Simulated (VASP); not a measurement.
# Mn (P6_3/mmc) in VASP: relaxation of cell and atoms with PBEsol

Aim: the relaxation of cell and atoms of Mn with PBEsol.

Program: VASP 6.6.1. These are calculated values, not measurements. Logs are shortened: lines on timing, memory, paths and dates and some standing lists are left out, and cuts for length are marked.

## Step 1: The cell of the first run

Symmetry: P6_3/mmc, No. 194, hexagonal system. Conventional cell: a = 2.457 Å, b = 2.457 Å, c = 7.903 Å, α = 90.00°, β = 90.00°, γ = 120.00°. Within 3.2 Å of Mn (site symmetry -3m) lie 12 Mn at 2.43 to 2.46 Å. Mn (site symmetry -6m2) has 12 Mn at 2.43 to 2.46 Å within 3.2 Å.

This isn't the form of Mn at room conditions, which is a 58-atom cubic cell.

## Step 2: Relaxation of cell and atoms, PBEsol

INCAR reads:

```
ALGO     = Normal         # electronic algorithm
EDIFF    = 1E-7           # SCF threshold, eV
EDIFFG   = -0.01          # ionic threshold
ENCUT    = 600            # plane-wave cutoff, eV
GGA      = PS             # functional
IBRION   = 2              # ionic algorithm
ISIF     = 3              # what is computed and relaxed
ISMEAR   = 0              # smearing method
LASPH    = T              # aspherical terms in the spheres
LCHARG   = F              # write CHGCAR
LREAL    = F              # projectors in reciprocal space
LWAVE    = F              # write WAVECAR
NELM     = 100            # most SCF steps
NSW      = 100            # ionic steps
PREC     = Accurate       # precision mode
SIGMA    = 0.1            # smearing width, eV
```

KPOINTS reads:

```
k-points
0
Gamma
  21 21 6
```

POSCAR reads:

```
Mn
1.0
    2.4574210997      0.0000000000      0.0000000000
   -1.2287105499      2.1281891002      0.0000000000
    0.0000000000      0.0000000000      7.9027904711
Mn
4
Direct
    0.0000000000      0.0000000000      0.0000000000
    0.0000000000      0.0000000000      0.5000000000
    0.3333333333      0.6666666667      0.7500000000
    0.6666666667      0.3333333333      0.2500000000
```

Potentials or basis: VASP PAW PBE potentials, release 64 (Mn_pv).

On the command line:

```sh
> cat potpaw_PBE.64/Mn_pv/POTCAR > POTCAR
> mpirun -np 1 vasp_std > vasp.out
```

OUTCAR:

```text
EDIFF = 1E-7
   EDIFFG = -0.01
   ENCUT = 600
   GGA = PS
   IBRION = 2
   ISIF = 3
   ISMEAR = 0
   LASPH = T
   LREAL = F
   NELM = 100
   NSW = 100
   PREC = Accurate

 ion  position               nearest neighbor table
   1  0.000  0.000  0.000-   3 2.43   4 2.43   4 2.43   3 2.43   4 2.43   3 2.43
   2  0.000  0.000  0.500-   3 2.43   4 2.43   4 2.43   3 2.43   4 2.43   3 2.43
   3  0.333  0.667  0.750-   1 2.43   2 2.43   1 2.43   2 2.43   1 2.43   2 2.43
   4  0.667  0.333  0.250-   1 2.43   2 2.43   1 2.43   2 2.43   1 2.43   2 2.43

  LATTYP: Found a hexagonal cell.
 ALAT       =     2.4574210997
 C/A-ratio  =     3.2158877744

  Lattice vectors:

 A1 = (   2.4574210997,   0.0000000000,   0.0000000000)
 A2 = (  -1.2287105499,   2.1281891002,   0.0000000000)
 A3 = (   0.0000000000,   0.0000000000,   7.9027904711)

Analysis of symmetry for initial positions (statically):
=====================================================================
 Subroutine PRICEL returns:
 Original cell was already a primitive cell.

 Routine SETGRP: Setting up the symmetry group for a
 hexagonal supercell.

 Subroutine GETGRP returns: Found 24 space group operations
 (whereof 12 operations were pure point group operations)
 out of a pool of 24 trial point group operations.

The static configuration has the point symmetry D_3d.
 The point group associated with its full space group is D_6h.

Analysis of symmetry for dynamics (positions and initial velocities):
=====================================================================
 Subroutine PRICEL returns:
 Original cell was already a primitive cell.

 Routine SETGRP: Setting up the symmetry group for a
 hexagonal supercell.

 Subroutine GETGRP returns: Found 24 space group operations
 (whereof 12 operations were pure point group operations)
 out of a pool of 24 trial point group operations.

The dynamic configuration has the point symmetry D_3d.
 The point group associated with its full space group is D_6h.

 Subroutine INISYM returns: Found 24 space group operations
 (whereof 12 operations are pure point group operations),
 and found     1 'primitive' translations

----------------------------------------------------------------------------------------

                                     Primitive cell

  volume of cell :      41.3305

  direct lattice vectors                    reciprocal lattice vectors
     2.457421100  0.000000000  0.000000000     0.406930664  0.234941528  0.000000000
    -1.228710550  2.128189100  0.000000000     0.000000000  0.469883057  0.000000000
     0.000000000  0.000000000  7.902790471     0.000000000  0.000000000  0.126537582

  length of vectors
     2.457421100  2.457421100  7.902790471     0.469883057  0.469883057  0.126537582

  position of ions in fractional coordinates (direct lattice)
     0.000000000  0.000000000  0.000000000
     0.000000000  0.000000000  0.500000000
     0.333333333  0.666666667  0.750000000
     0.666666667  0.333333333  0.250000000

  ion indices of the primitive-cell ions
   primitive index   ion index
                 1           1
                 2           2
                 3           3
                 4           4

----------------------------------------------------------------------------------------

 KPOINTS: k-points

Automatic generation of k-mesh.
 Grid dimensions read from file:
 generate k-points for:   21   21    6

 Generating k-lattice:

  Cartesian coordinates                     Fractional coordinates (reciprocal lattice)
     0.019377651  0.011187692  0.000000000     0.047619048 -0.000000000  0.000000000
     0.000000000  0.022375384  0.000000000     0.000000000  0.047619048  0.000000000
     0.000000000  0.000000000  0.021089597     0.000000000  0.000000000  0.166666667

  Length of vectors
     0.022375384  0.022375384  0.021089597

  Shift w.r.t. Gamma in fractional coordinates (k-lattice)
     0.000000000  0.000000000  0.000000000

 Subroutine IBZKPT returns following result:
 ===========================================

 Found    192 irreducible k-points:

 Following reciprocal coordinates:
            Coordinates               Weight
  0.000000  0.000000  0.000000      1.000000
  0.047619  0.000000  0.000000      6.000000
  0.095238 -0.000000  0.000000      6.000000
  0.142857 -0.000000  0.000000      6.000000
  0.190476 -0.000000  0.000000      6.000000
  0.238095  0.000000  0.000000      6.000000
[... 16 lines left out ...]
  0.142857  0.095238  0.000000     12.000000
  0.190476  0.095238  0.000000     12.000000
 [... further k-points ...]
   k-points           NKPTS =    192   k-points in BZ     NKDIM =    192   number of bands    NBANDS=     31
   number of dos      NEDOS =    301   number of ions     NIONS =      4
   total plane-waves  NPLWV =  25600
   dimension x,y,z NGX =    20 NGY =   20 NGZ =   64
   dimension x,y,z NGXF=    40 NGYF=   40 NGZF=  128
   ions per type =               4
   NGX,Y,Z   is equivalent  to a cutoff of  13.53, 13.53, 13.46 a.u.
   NGXF,Y,Z  is equivalent  to a cutoff of  27.06, 27.06, 26.93 a.u.
 SYSTEM =  unknown system
   PREC   = accura    normal or accurate (medium, high low for compatibility)
   ISTART =      0    job   : 0-new  1-cont  2-samecut
   ICHARG =      2    charge: 1-file 2-atom 10-const
   ISPIN  =      1    spin polarized calculation?
   LNONCOLLINEAR =      F non collinear calculations
   LSORBIT =      F    spin-orbit coupling
   LASPH  =      T    aspherical Exc in radial PAW
   ENCUT  =  600.0 eV  44.10 Ry    6.64 a.u.   4.91  4.91 15.78*2*pi/ulx,y,z
   NELM   =    100;   NELMIN=  2; NELMDL= -5     # of ELM steps
   EDIFF  = 0.1E-06   stopping-criterion for ELM
   LREAL  =      F    real-space projection
   EDIFFG = -.1E-01   stopping-criterion for IOM
   NSW    =    100    number of steps for IOM
   IBRION =      2    ionic relax: 0-MD 1-quasi-New 2-CG
   NFREE  =      1    steps in history (QN), initial steepest desc. (CG)
   ISIF   =      3    stress and relaxation
   ISYM   =      2    0-nonsym 1-usesym 2-fastsym
   POTIM  = 0.5000    time-step for ionic-motion
   TEBEG  =    0.0;   TEEND  =   0.0 temperature during run
   PSTRESS=    0.0 pullay stress
   NELECT =      52.0000    total number of electrons
   NUPDOWN=      -1.0000    fix difference up-down
   EMIN   =  10.00;   EMAX   =-10.00  energy-range for DOS
   EFERMI =   0.00;   METHOD = LEGACY
   ISMEAR =     0;   SIGMA  =   0.10  broadening in eV -4-tet -1-fermi 0-gaus
   EFERMI_NEDOS =   21; number of points for ismear=-14 and -15
   IALGO  =     38    algorithm
   IMIX   =      4    mixing-type and parameters
     AMIX     =   0.40;   BMIX     =  1.00
     AMIX_MAG =   1.60;   BMIX_MAG =  1.00
  volume/ion in A,a.u.               =      10.33        69.73
  Fermi-wavevector in a.u.,A,eV,Ry     =   1.767336  3.339781 42.497491  3.123477
  Thomas-Fermi vector in A             =   2.834742
   LORBIT       =      0    0 simple, 1 ext, 2 COOP (PROOUT), +10 PAW based schemes
   GGA     = PS    functional components
   LHFCALC =     F    Hartree Fock is set to
   AEXX    =    0.0000 exact exchange contribution
   IVDW    =     0    specifies the selected vdW correction
   LEPSILON=     F    determine dielectric tensor
   LRPA    =     F    only Hartree local field effects (RPA)
 conjugate gradient relaxation of ions
 non-spin polarized calculation
 Gauss-broadening in eV      SIGMA  =   0.10
  energy-cutoff  :      600.00
  volume of cell :       41.33
 maximum number of plane-waves:      1414
 NGX is ok and might be reduce to    20
   NGX =  9   NGY =  9   NGZ = 31

--------------------------------------- Ionic step        1  -------------------------------------------

 number of electron      51.9999995 magnetization

 Free energy of the ion-electron system (eV)
  ---------------------------------------------------
  ext. energy  EPLUGINS =         0.00000000
  ---------------------------------------------------
  free energy    TOTEN  =       -38.84059298 eV

  energy without entropy =      -38.81681540  energy(sigma->0) =      -38.82870419

------------------------ aborting loop because EDIFF is reached ----------------------------------------

  FORCE on cell =-STRESS in cart. coord.  units (eV):
  Direction    XX          YY          ZZ          XY          YZ          ZX
  --------------------------------------------------------------------------------------
  -------------------------------------------------------------------------------------
  Total       -0.2569650     -0.2569650      0.0708784      0.0000000      0.0000000      0.0000000
  in kB       -9.9612587     -9.9612587      2.7476062      0.0000000      0.0000000      0.0000000
  external PRESSURE =      -5.7249704 kB  Pullay stress =       0.0000000 kB

 VOLUME and BASIS-vectors are now :
 -----------------------------------------------------------------------------
  energy-cutoff  :      600.00
  volume of cell :       41.33
      direct lattice vectors                 reciprocal lattice vectors
     2.457421100  0.000000000  0.000000000     0.406930664  0.234941528  0.000000000
    -1.228710550  2.128189100  0.000000000     0.000000000  0.469883057  0.000000000
     0.000000000  0.000000000  7.902790471     0.000000000  0.000000000  0.126537582
[... 115 lines left out ...]
 POSITION                                       TOTAL-FORCE (eV/Angst)
 -----------------------------------------------------------------------------------
      0.00000      0.00000      7.92009         0.000000     -0.000000      0.000000
      0.00000      0.00000      3.96005         0.000000     -0.000000      0.000000
     -0.00000      1.41625      5.94007        -0.000000      0.000000      0.000000
      1.22650      0.70812      1.98002         0.000000     -0.000000     -0.000000
 -----------------------------------------------------------------------------------
    total drift:                                0.000000     -0.000000      0.000000

  FREE ENERGIE OF THE ION-ELECTRON SYSTEM (eV)
  ---------------------------------------------------
  free  energy   TOTEN  =       -38.8410595814 eV

  energy  without entropy=      -38.8177153981  energy(sigma->0) =      -38.82938749

--------------------------------------- Ionic step        5  -------------------------------------------

 number of electron      52.0000001 magnetization

 Free energy of the ion-electron system (eV)
  ---------------------------------------------------
  ext. energy  EPLUGINS =         0.00000000
  ---------------------------------------------------
  free energy    TOTEN  =       -38.84108715 eV

  energy without entropy =      -38.81768946  energy(sigma->0) =      -38.82938830

 E-fermi :  10.8562     XC(G=0): -14.4410

 val. band max:       10.8478149631   @ k =   0.1905   0.0952   0.3333
 cond. band min:      10.8567843371   @ k =   0.3333   0.2857   0.0000
 fundamental gap:      0.0089693740
 Fermi energy:        10.8562043385

 k-point     1 :       0.0000    0.0000    0.0000
  band No.  band energies     occupation
      1     -37.4247      2.00000
      2     -37.0207      2.00000
      3     -36.9404      2.00000
      4     -36.6444      2.00000
      5     -36.6444      2.00000
      6     -36.5887      2.00000
[... 805 lines left out ...]
     30      11.4960      0.00000
     31      11.8325      0.00000

 [... further k-points ...]

------------------------ aborting loop because EDIFF is reached ----------------------------------------

  FORCE on cell =-STRESS in cart. coord.  units (eV):
  Direction    XX          YY          ZZ          XY          YZ          ZX
  --------------------------------------------------------------------------------------
  -------------------------------------------------------------------------------------
  Total       -0.0007395     -0.0007395     -0.0001179      0.0000000      0.0000000      0.0000000
  in kB       -0.0287194     -0.0287194     -0.0045784      0.0000000      0.0000000      0.0000000
  external PRESSURE =      -0.0206724 kB  Pullay stress =       0.0000000 kB

 VOLUME and BASIS-vectors are now :
 -----------------------------------------------------------------------------
  energy-cutoff  :      600.00
  volume of cell :       41.25
      direct lattice vectors                 reciprocal lattice vectors
     2.453238770  0.000000000  0.000000000     0.407624407  0.235342061 -0.000000000
    -1.226619385  2.124567097 -0.000000000    -0.000000000  0.470684123 -0.000000000
     0.000000000  0.000000000  7.914937437    -0.000000000  0.000000000  0.126343387

 POSITION                                       TOTAL-FORCE (eV/Angst)
 -----------------------------------------------------------------------------------
      0.00000      0.00000      0.00000        -0.000000     -0.000000     -0.000000
      0.00000      0.00000      3.95747        -0.000000     -0.000000     -0.000000
     -0.00000      1.41638      5.93620         0.000000      0.000000     -0.000000
      1.22662      0.70819      1.97873        -0.000000     -0.000000      0.000000
 -----------------------------------------------------------------------------------
    total drift:                                0.000000     -0.000000      0.000000

  FREE ENERGIE OF THE ION-ELECTRON SYSTEM (eV)
  ---------------------------------------------------
  free  energy   TOTEN  =       -38.8410871465 eV

  energy  without entropy=      -38.8176894563  energy(sigma->0) =      -38.82938830

 reached required accuracy - stopping structural energy minimisation
```

Wall time 11 min (1 thread of Intel Xeon Platinum 8488C (Sapphire Rapids), shared host); peak memory 0.33 GiB.

What came out:

```
Free energy                           : -38.8411 eV
Relaxed volume                        : 10.31 Å³/atom
Relaxed cell                          : a = 2.453 Å, b = 2.453 Å, c = 7.915 Å, α = 90.00°, β = 90.00°, γ = 120.00°
Space group after relaxing (to 0.1 Å) : P6_3/mmc (No. 194)
Energy gained by relaxing             : 0.1 meV/atom
Ionic steps                           : 5
Pressure after relaxing               : 0.0 GPa
Band gap on the k mesh                : zero (bands 26 and 27 overlap by 2.19 eV)
```

Step by step:
| step | energy change (eV) | largest force (eV/Å) | pressure (GPa) | volume (Å³) |
| --- | --- | --- | --- | --- |
| 1 | 0.0000 | 0.0000 | -0.57 | 41.33 |
| 2 | 0.0000 | 0.0000 | 1.08 | 41.11 |
| 3 | -0.0004 | 0.0000 | 0.25 | 41.22 |
| 4 | -0.0005 | 0.0000 | -0.15 | 41.27 |
| 5 | -0.0005 | 0.0000 | 0.00 | 41.25 |

Final structure:
```xyz
4
Lattice="2.4532 0.0000 0.0000 -1.2266 2.1246 0.0000 0.0000 0.0000 7.9149" Properties=species:S:1:pos:R:3 pbc="T T T"
Mn    0.0000    0.0000    0.0000
Mn    0.0000    0.0000    3.9575
Mn    0.0000    1.4164    5.9362
Mn    1.2266    0.7082    1.9787
```

Levels at points of the mesh, in eV from the Fermi level:
```csv
k point,band 24,band 25,band 26,band 27,band 28,band 29
"(0.00, 0.00, 0.00)",-0.81,-0.81,-0.74,-0.74,0.25,0.25
"(0.00, 0.00, 0.50)",-0.95,-0.95,-0.95,-0.69,-0.69,0.53
```

Caveat: the PAW data sets were made with another functional, which shifts forces and pressure a little; the run has no spin polarisation. Spin polarisation is off, so any magnetic state and its effect on volume and gap are missing.
